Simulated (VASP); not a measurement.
Input of a VASP 6.6.1 run:

The input INCAR:

```
PREC = Accurate
ENCUT = 500
EDIFF = 1E-7
ISMEAR = 0
SIGMA = 0.1
LREAL = False
LASPH = True
NELM = 120
ALGO = Normal
ISIF = 3
LWAVE = False
LCHARG = False
GGA = PE
IBRION = 2
NSW = 90
EDIFFG = -0.04
GGA_COMPAT = False
NELMIN = 4
```

KPOINTS

```
Automatic mesh
0
Gamma
  6 6 6
```

File POSCAR:

```
HfB5
1.0
    0.0000000000      3.0046037600      3.0046037600
    3.0046037600      0.0000000000      3.0046037600
    3.0046037600      3.0046037600      0.0000000000
Hf B
1 5
Direct
    0.0000000000      0.0000000000      0.0000000000
    0.7500000000      0.7500000000      0.7500000000
    0.3750000000      0.3750000000      0.8750000000
    0.3750000000      0.8750000000      0.3750000000
    0.8750000000      0.3750000000      0.3750000000
    0.3750000000      0.3750000000      0.3750000000
```

Potentials or basis: VASP PAW PBE potentials, release 64 (Hf_pv, B).

Launch:

```sh
$ cat potpaw_PBE.64/Hf_pv/POTCAR potpaw_PBE.64/B/POTCAR > POTCAR
$ mpirun -np 1 vasp_std > vasp.out
```

Estimate the space group after relaxing (to 0.1 Å).

F-43m (No. 216).

Estimate the band gap on the k mesh.

zero (an odd number of electrons rules out a gap without spin polarisation).

Predict the relaxed volume.

8.73 Å³/atom.

Final structure:
```cif
data_structure
_symmetry_space_group_name_H-M 'P 1'
_symmetry_Int_Tables_number 1
_cell_length_a 4.1998
_cell_length_b 4.1998
_cell_length_c 4.1998
_cell_angle_alpha 60.000
_cell_angle_beta 60.000
_cell_angle_gamma 60.000
_cell_volume 52.38
loop_
_atom_site_label
_atom_site_type_symbol
_atom_site_fract_x
_atom_site_fract_y
_atom_site_fract_z
_atom_site_occupancy
Hf1 Hf 0.00000 0.00000 0.00000 1
B1 B 0.75000 0.75000 0.75000 1
B2 B 0.39107 0.39107 0.82678 1
B3 B 0.39107 0.82678 0.39107 1
B4 B 0.82678 0.39107 0.39107 1
B5 B 0.39107 0.39107 0.39107 1
```

Caveat: spin-orbit coupling is left out, which moves the levels of the heavy elements; an odd number of electrons without spin polarisation forces a metal; a magnetic or distorted state may lie lower.

Cost: the PBE cell relaxation behind this (6 atoms in its input) took 2.2 min of wall time on one MPI rank of Intel Xeon 8481C. The host was shared, so the time is rough.
